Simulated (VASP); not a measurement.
# LaHfO (P-3m1) in VASP: notebook

The runs below take LaHfO through single point, with PBE.

Program: VASP 6.6.1. These are calculated values, not measurements. Logs are shortened: lines on timing, memory, paths and dates and some standing lists are left out, and cuts for length are marked.

### 1 The cell of the first run

Symmetry: P-3m1, No. 164, trigonal system. The conventional cell has a = 3.401 Å, b = 3.401 Å, c = 11.953 Å, α = 90.00°, β = 90.00°, γ = 120.00°. Within 3.5 Å of La (site symmetry 3m) lie 3 O at 2.61 Å and 6 La at 3.40 Å and 3 Hf at 3.46 Å. Hf (site symmetry 3m) has 3 O at 2.27 Å within 3.0 Å. Within 3.0 Å of O (site symmetry 3m) lie 3 Hf at 2.27 Å and 3 La at 2.61 Å.

### 2 Single point, PBE

The input, INCAR:

```
PREC = Accurate
ENCUT = 600
EDIFF = 1E-6
ISMEAR = 0
SIGMA = 0.2
LREAL = False
LASPH = True
NELM = 200
ALGO = Normal
ISIF = 2
LWAVE = False
LCHARG = True
GGA = PE
LELF = True
LVHAR = True
NBANDS = 36
GGA_COMPAT = False
LMAXMIX = 6
```

The input, KPOINTS:

```
regular mesh
0
Gamma
  5 5 2
```

The input, POSCAR:

```
LaHfO
1.0
    3.4010246838      0.0000000000      0.0000000000
   -1.7005123419      2.9453737751      0.0000000000
    0.0000000000      0.0000000000     11.9528078736
La Hf O
2 2 2
Direct
    0.6666666667      0.3333333333      0.8410244811
    0.3333333333      0.6666666667      0.1589755189
    0.3333333333      0.6666666667      0.6029537721
    0.6666666667      0.3333333333      0.3970462279
    0.0000000000      0.0000000000      0.6977508745
    0.0000000000      0.0000000000      0.3022491255
```

Potentials or basis: VASP PAW PBE potentials, release 64 (La, Hf_pv, O).

The run is started by

```sh
> cat potpaw_PBE.64/La/POTCAR potpaw_PBE.64/Hf_pv/POTCAR potpaw_PBE.64/O/POTCAR > POTCAR
> mpirun -np 1 vasp_std > vasp.out
```

OUTCAR:

```text
PREC = Accurate
   ENCUT = 600
   EDIFF = 1E-6
   ISMEAR = 0
   LREAL = False
   LASPH = True
   NELM = 200
   ISIF = 2
   GGA = PE

 ion  position               nearest neighbor table
   1  0.667  0.333  0.841-   5 2.61   5 2.61   5 2.61   3 3.46   3 3.46   3 3.46
   2  0.333  0.667  0.159-   6 2.61   6 2.61   6 2.61   4 3.46   4 3.46   4 3.46
   3  0.333  0.667  0.603-   5 2.27   5 2.27   5 2.27   4 3.15   4 3.15   4 3.15   1 3.46   1 3.46
                             1 3.46
   4  0.667  0.333  0.397-   6 2.27   6 2.27   6 2.27   3 3.15   3 3.15   3 3.15   2 3.46   2 3.46
                             2 3.46
   5  0.000  0.000  0.698-   3 2.27   3 2.27   3 2.27   1 2.61   1 2.61   1 2.61
   6  0.000  0.000  0.302-   4 2.27   4 2.27   4 2.27   2 2.61   2 2.61   2 2.61

  LATTYP: Found a hexagonal cell.
 ALAT       =     3.4010246838
 C/A-ratio  =     3.5144725443

  Lattice vectors:

 A1 = (   3.4010246838,   0.0000000000,   0.0000000000)
 A2 = (  -1.7005123419,   2.9453737751,   0.0000000000)
 A3 = (   0.0000000000,   0.0000000000,  11.9528078736)

Analysis of symmetry for initial positions (statically):
=====================================================================
 Subroutine PRICEL returns:
 Original cell was already a primitive cell.

 Routine SETGRP: Setting up the symmetry group for a
 hexagonal supercell.

 Subroutine GETGRP returns: Found 12 space group operations
 (whereof 12 operations were pure point group operations)
 out of a pool of 24 trial point group operations.

The static configuration has the point symmetry D_3d.

Analysis of symmetry for dynamics (positions and initial velocities):
=====================================================================
 Subroutine PRICEL returns:
 Original cell was already a primitive cell.

 Routine SETGRP: Setting up the symmetry group for a
 hexagonal supercell.

 Subroutine GETGRP returns: Found 12 space group operations
 (whereof 12 operations were pure point group operations)
 out of a pool of 24 trial point group operations.

The dynamic configuration has the point symmetry D_3d.

 Subroutine INISYM returns: Found 12 space group operations
 (whereof 12 operations are pure point group operations),
 and found     1 'primitive' translations

----------------------------------------------------------------------------------------

                                     Primitive cell

  volume of cell :     119.7347

  direct lattice vectors                    reciprocal lattice vectors
     3.401024684  0.000000000  0.000000000     0.294029033  0.169757742  0.000000000
    -1.700512342  2.945373775  0.000000000     0.000000000  0.339515483  0.000000000
     0.000000000  0.000000000 11.952807874     0.000000000  0.000000000  0.083662350

  length of vectors
     3.401024684  3.401024684 11.952807874     0.339515483  0.339515483  0.083662350

  position of ions in fractional coordinates (direct lattice)
     0.666666667  0.333333333  0.841024481
     0.333333333  0.666666667  0.158975519
     0.333333333  0.666666667  0.602953772
     0.666666667  0.333333333  0.397046228
     0.000000000  0.000000000  0.697750875
     0.000000000  0.000000000  0.302249125

  ion indices of the primitive-cell ions
   primitive index   ion index
                 1           1
                 2           2
                 3           3
                 4           4
                 5           5
                 6           6

----------------------------------------------------------------------------------------

 KPOINTS: regular mesh

Automatic generation of k-mesh.
 Grid dimensions read from file:
 generate k-points for:    5    5    2

 Generating k-lattice:

  Cartesian coordinates                     Fractional coordinates (reciprocal lattice)
     0.058805807  0.033951548  0.000000000     0.200000000  0.000000000  0.000000000
     0.000000000  0.067903097  0.000000000     0.000000000  0.200000000  0.000000000
     0.000000000  0.000000000  0.041831175     0.000000000  0.000000000  0.500000000

  Length of vectors
     0.067903097  0.067903097  0.041831175

  Shift w.r.t. Gamma in fractional coordinates (k-lattice)
     0.000000000  0.000000000  0.000000000

 Subroutine IBZKPT returns following result:
 ===========================================

 Found     10 irreducible k-points:

 Following reciprocal coordinates:
            Coordinates               Weight
  0.000000  0.000000  0.000000      1.000000
  0.200000  0.000000  0.000000      6.000000
  0.400000  0.000000  0.000000      6.000000
  0.200000  0.200000  0.000000      6.000000
  0.400000  0.200000  0.000000      6.000000
  0.000000  0.000000  0.500000      1.000000
  0.200000  0.000000  0.500000      6.000000
  0.400000  0.000000  0.500000      6.000000
  0.200000  0.200000  0.500000      6.000000
  0.400000  0.200000  0.500000      6.000000
   k-points           NKPTS =     10   k-points in BZ     NKDIM =     10   number of bands    NBANDS=     36
   number of dos      NEDOS =    301   number of ions     NIONS =      6
   total plane-waves  NPLWV =  75264
   dimension x,y,z NGX =    28 NGY =   28 NGZ =   96
   dimension x,y,z NGXF=    56 NGYF=   56 NGZF=  192
   ions per type =               2   2   2
   NGX,Y,Z   is equivalent  to a cutoff of  13.69, 13.69, 13.35 a.u.
   NGXF,Y,Z  is equivalent  to a cutoff of  27.37, 27.37, 26.70 a.u.
 SYSTEM =  unknown system
   PREC   = accura    normal or accurate (medium, high low for compatibility)
   ISTART =      0    job   : 0-new  1-cont  2-samecut
   ICHARG =      2    charge: 1-file 2-atom 10-const
   ISPIN  =      1    spin polarized calculation?
   LNONCOLLINEAR =      F non collinear calculations
   LSORBIT =      F    spin-orbit coupling
   LASPH  =      T    aspherical Exc in radial PAW
   ENCUT  =  600.0 eV  44.10 Ry    6.64 a.u.   6.79  6.79 23.87*2*pi/ulx,y,z
   NELM   =    200;   NELMIN=  2; NELMDL= -5     # of ELM steps
   EDIFF  = 0.1E-05   stopping-criterion for ELM
   LREAL  =      F    real-space projection
[... 7 lines left out ...]
   TEBEG  =    0.0;   TEEND  =   0.0 temperature during run
   PSTRESS=    0.0 pullay stress
   NELECT =      54.0000    total number of electrons
   NUPDOWN=      -1.0000    fix difference up-down
   EMIN   =  10.00;   EMAX   =-10.00  energy-range for DOS
   EFERMI =   0.00;   METHOD = LEGACY
   ISMEAR =     0;   SIGMA  =   0.20  broadening in eV -4-tet -1-fermi 0-gaus
   EFERMI_NEDOS =   21; number of points for ismear=-14 and -15
   IALGO  =     38    algorithm
   IMIX   =      4    mixing-type and parameters
     AMIX     =   0.40;   BMIX     =  1.00
     AMIX_MAG =   1.60;   BMIX_MAG =  1.00
  volume/ion in A,a.u.               =      19.96       134.67
  Fermi-wavevector in a.u.,A,eV,Ry     =   1.255450  2.372456 21.444882  1.576154
  Thomas-Fermi vector in A             =   2.389206
   LORBIT       =      0    0 simple, 1 ext, 2 COOP (PROOUT), +10 PAW based schemes
   GGA     = PE    functional components
   LHFCALC =     F    Hartree Fock is set to
   AEXX    =    0.0000 exact exchange contribution
   IVDW    =     0    specifies the selected vdW correction
   LEPSILON=     F    determine dielectric tensor
   LRPA    =     F    only Hartree local field effects (RPA)
 non-spin polarized calculation
 Gauss-broadening in eV      SIGMA  =   0.20
  energy-cutoff  :      600.00
  volume of cell :      119.73
 maximum number of plane-waves:      4014
 NGX is ok and might be reduce to    28

 number of electron      53.9999989 magnetization

 Free energy of the ion-electron system (eV)
  ---------------------------------------------------
  ext. energy  EPLUGINS =         0.00000000
  ---------------------------------------------------
  free energy    TOTEN  =       -49.34102698 eV

  energy without entropy =      -49.26549736  energy(sigma->0) =      -49.30326217

 E-fermi :   7.8706     XC(G=0): -10.8376

 val. band max:        7.8461294110   @ k =   0.2000   0.2000   0.5000
 cond. band min:       7.9153507249   @ k =   0.4000   0.0000   0.0000
 fundamental gap:      0.0692213139
 Fermi energy:         7.8705728179

 k-point     1 :       0.0000    0.0000    0.0000
  band No.  band energies     occupation
      1     -25.1317      2.00000
      2     -25.1116      2.00000
      3     -23.4105      2.00000
      4     -23.1220      2.00000
      5     -23.1220      2.00000
      6     -23.0652      2.00000
[... 28 lines left out ...]
     35       9.8976      0.00000
     36       9.9203      0.00000

 k-point     2 :       0.2000    0.0000    0.0000
  band No.  band energies     occupation
      1     -24.9951      2.00000
      2     -24.9786      2.00000
      3     -23.3682      2.00000
      4     -23.2881      2.00000
      5     -23.1827      2.00000
      6     -23.1577      2.00000
[... 28 lines left out ...]
     35       9.8524      0.00000
     36       9.8907      0.00000

 k-point     3 :       0.4000    0.0000    0.0000
  band No.  band energies     occupation
      1     -24.7588      2.00000
      2     -24.7508      2.00000
      3     -23.4856      2.00000
      4     -23.4529      2.00000
      5     -23.2124      2.00000
      6     -23.1973      2.00000
[... 28 lines left out ...]
     35       9.9260      0.00000
     36       9.9439      0.00000
[... 196 lines left out ...]
 k-point     9 :       0.2000    0.2000    0.5000
  band No.  band energies     occupation
      1     -24.8064      2.00000
      2     -24.7955      2.00000
      3     -23.4003      2.00000
      4     -23.3953      2.00000
      5     -23.2947      2.00000
      6     -23.1595      2.00000
[... 28 lines left out ...]
     35       9.9027      0.00000
     36      10.0250      0.00000

 k-point    10 :       0.4000    0.2000    0.5000
  band No.  band energies     occupation
      1     -24.6822      2.00000
      2     -24.6781      2.00000
      3     -23.4793      2.00000
      4     -23.4328      2.00000
      5     -23.3146      2.00000
      6     -23.2324      2.00000
[... 28 lines left out ...]
     35       9.9170      0.00000
     36       9.9386      0.00000

------------------------ aborting loop because EDIFF is reached ----------------------------------------

  FORCE on cell =-STRESS in cart. coord.  units (eV):
  Direction    XX          YY          ZZ          XY          YZ          ZX
  --------------------------------------------------------------------------------------
  -------------------------------------------------------------------------------------
  Total       -0.7198472     -0.7198472     -0.5386621     -0.0000000      0.0000000      0.0000000
  in kB       -9.6323173     -9.6323173     -7.2078681     -0.0000000      0.0000000      0.0000000
  external PRESSURE =      -8.8241675 kB  Pullay stress =       0.0000000 kB

 VOLUME and BASIS-vectors are now :
 -----------------------------------------------------------------------------
  energy-cutoff  :      600.00
  volume of cell :      119.73
      direct lattice vectors                 reciprocal lattice vectors
     3.401024684  0.000000000  0.000000000     0.294029033  0.169757742  0.000000000
    -1.700512342  2.945373775  0.000000000     0.000000000  0.339515483  0.000000000
     0.000000000  0.000000000 11.952807874     0.000000000  0.000000000  0.083662350

 POSITION                                       TOTAL-FORCE (eV/Angst)
 -----------------------------------------------------------------------------------
      1.70051      0.98179     10.05260         0.000000      0.000000     -0.030242
     -0.00000      1.96358      1.90020        -0.000000      0.000000      0.030242
     -0.00000      1.96358      7.20699         0.000000     -0.000000      0.132398
      1.70051      0.98179      4.74582        -0.000000      0.000000     -0.132398
      0.00000      0.00000      8.34008         0.000000      0.000000     -0.097287
      0.00000      0.00000      3.61273         0.000000      0.000000      0.097287
 -----------------------------------------------------------------------------------
    total drift:                                0.000000     -0.000000      0.000000

  FREE ENERGIE OF THE ION-ELECTRON SYSTEM (eV)
  ---------------------------------------------------
  free  energy   TOTEN  =       -49.3410269759 eV

  energy  without entropy=      -49.2654973572  energy(sigma->0) =      -49.30326217
```

It took 2 min on 1 thread of Intel Xeon 8481C, shared host; peak memory 0.29 GiB.

What came out:

```yaml
Free_energy: -49.3410 eV
Pressure: -0.9 GPa
Largest_force: 0.132 eV/Å
Band_gap_on_the_k_mesh: zero (bands 27 and 28 overlap by 0.24 eV)
```

Forces on the atoms (eV/Å):
```
La   0.000  0.000 -0.030
La   0.000  0.000  0.030
Hf   0.000  0.000  0.132
Hf   0.000  0.000 -0.132
O    0.000  0.000 -0.097
O    0.000  0.000  0.097
```

Levels at points of the mesh, in eV from the Fermi level:
```
           k point  band 24  band 25  band 26  band 27  band 28  band 29  band 30  band 31
(0.00, 0.00, 0.00)    -1.32    -1.18    -0.45    -0.14     0.87     0.87     0.92     0.95
(0.00, 0.00, 0.50)    -1.89    -0.85    -0.48    -0.09     0.89     0.89     0.93     1.16
```

Caveat: the k points lie up to 0.43 Å⁻¹ apart; spin-orbit coupling is left out, which moves the levels of the heavy elements.

### 3 Single point, PBE

The input, INCAR:

```
PREC = Accurate
ENCUT = 600
EDIFF = 1E-6
ISMEAR = 0
SIGMA = 0.1
LREAL = False
LASPH = True
NELM = 200
ALGO = Normal
ISIF = 2
LWAVE = False
LCHARG = False
GGA = PE
NBANDS = 36
GGA_COMPAT = False
LMAXMIX = 6
```

The input, KPOINTS:

```
Automatic mesh
0
Gamma
  6 6 2
```

POSCAR is that of step 2.

Potentials or basis: VASP PAW PBE potentials, release 64 (La, Hf_pv, O).

The run is started by

```sh
> cat potpaw_PBE.64/La/POTCAR potpaw_PBE.64/Hf_pv/POTCAR potpaw_PBE.64/O/POTCAR > POTCAR
> mpirun -np 1 vasp_std > vasp.out
```

It took 1.9 min on 1 thread of Intel Xeon (Emerald Rapids), shared host; peak memory 0.31 GiB.

The run converged. Its results:

```yaml
Free_energy: -49.3071 eV
Pressure: -0.5 GPa
Largest_force: 0.075 eV/Å
Band_gap_on_the_k_mesh: zero (bands 27 and 28 overlap by 0.46 eV)
```

Forces in eV/Å, atoms in the order of the input:
```
La   0.000  0.000  0.033
La   0.000  0.000 -0.033
Hf   0.000  0.000 -0.004
Hf   0.000  0.000  0.004
O    0.000  0.000 -0.075
O    0.000  0.000  0.075
```

Stress tensor (GPa, compression positive):
```
-0.82  0.00  0.00
 0.00 -0.82  0.00
 0.00  0.00  0.01
```

Levels at points of the mesh, in eV from the Fermi level:
```tsv
k point	band 24	band 25	band 26	band 27	band 28	band 29	band 30	band 31
(0.00, 0.00, 0.00)	-1.37	-1.22	-0.49	-0.20	0.81	0.81	0.87	0.90
(0.50, 0.00, 0.00)	-1.76	-1.39	-1.22	-0.35	0.00	0.11	1.41	1.80
(0.00, 0.00, 0.50)	-1.93	-0.88	-0.53	-0.15	0.82	0.82	0.89	1.12
(0.50, 0.00, 0.50)	-2.01	-1.39	-1.20	-0.13	0.06	0.34	0.61	1.91
```

Caveat: spin-orbit coupling is left out, which moves the levels of the heavy elements.

The gap in the log of VASP goes by the Fermi energy; the results here count the filled bands.